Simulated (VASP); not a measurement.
Set up this calculation in VASP 6.6.1, as the native input.

| Quantity | Value |
| --- | --- |
| Task | single point |
| Functional | PBE |
| Dispersion | D3(BJ) |
| Potentials or basis | VASP PAW PBE potentials, release 64 (C, Cl, H) |
| Cutoff | 520 eV |
| k mesh | 6 × 6 × 1 |
| Occupations | gaussian, width 0.1 eV |
| Spin | no spin polarisation |
| Dipole correction | yes |
| Further INCAR settings | ALGO = Normal; EDIFF = 1e-06; NBANDS = 31; NELMDL = -8 |

The structure of HC8Cl lies in POSCAR:

```
HC8Cl
1.0
    4.9314011751      0.0000000000      0.0000000000
   -2.4657005876      4.2707186939      0.0000000000
    0.0000000000      0.0000000000     18.0000000000
C Cl H
8 1 1
Direct
    0.1666666667      0.3333333333      0.2222222222
    0.1666666667      0.8333333333      0.2222222222
    0.6666666667      0.3333333333      0.2222222222
    0.6666666667      0.8333333333      0.2222222222
    0.3333333333      0.1666666667      0.2222222222
    0.3333333333      0.6666666667      0.2222222222
    0.8333333333      0.1666666667      0.2222222222
    0.8333333333      0.6666666667      0.2222222222
    0.0358721973      0.3333333333      0.3377777778
    0.2974611360      0.3333333333      0.3377777778
```

One way to write it, as run:

INCAR

```
PREC     = Accurate       # precision mode
ENCUT    = 520            # plane-wave cutoff, eV
EDIFF    = 1E-6           # SCF threshold, eV
ISMEAR   = 0              # smearing method
SIGMA    = 0.1            # smearing width, eV
LREAL    = F              # projectors in reciprocal space
LASPH    = T              # aspherical terms in the spheres
NELM     = 120            # most SCF steps
ALGO     = Normal         # electronic algorithm
ISIF     = 2              # what is computed and relaxed
LWAVE    = F              # write WAVECAR
LCHARG   = F              # write CHGCAR
LDIPOL   = T            
IDIPOL   = 3            
DIPOL    = 0.5 0.5 0.245
GGA      = PE             # functional
IVDW     = 12             # dispersion correction
NBANDS   = 31             # bands
GGA_COMPAT= F            
NELMDL   = -8
```

KPOINTS

```
Automatic mesh
0
Gamma
  6 6 1
```

Potentials or basis: VASP PAW PBE potentials, release 64 (C, Cl, H).

Command:

```console
$ cat potpaw_PBE.64/C/POTCAR potpaw_PBE.64/Cl/POTCAR potpaw_PBE.64/H/POTCAR > POTCAR
$ mpirun -np 1 vasp_std > vasp.out
```

It gave:

The largest force is 7.323 eV/Å, the band gap on the k mesh is 0.50 eV and the dispersion energy per atom is -0.096 eV.

It took 19 min on 1 thread of Intel Xeon 8259CL (shared host), peak memory 0.61 GiB.
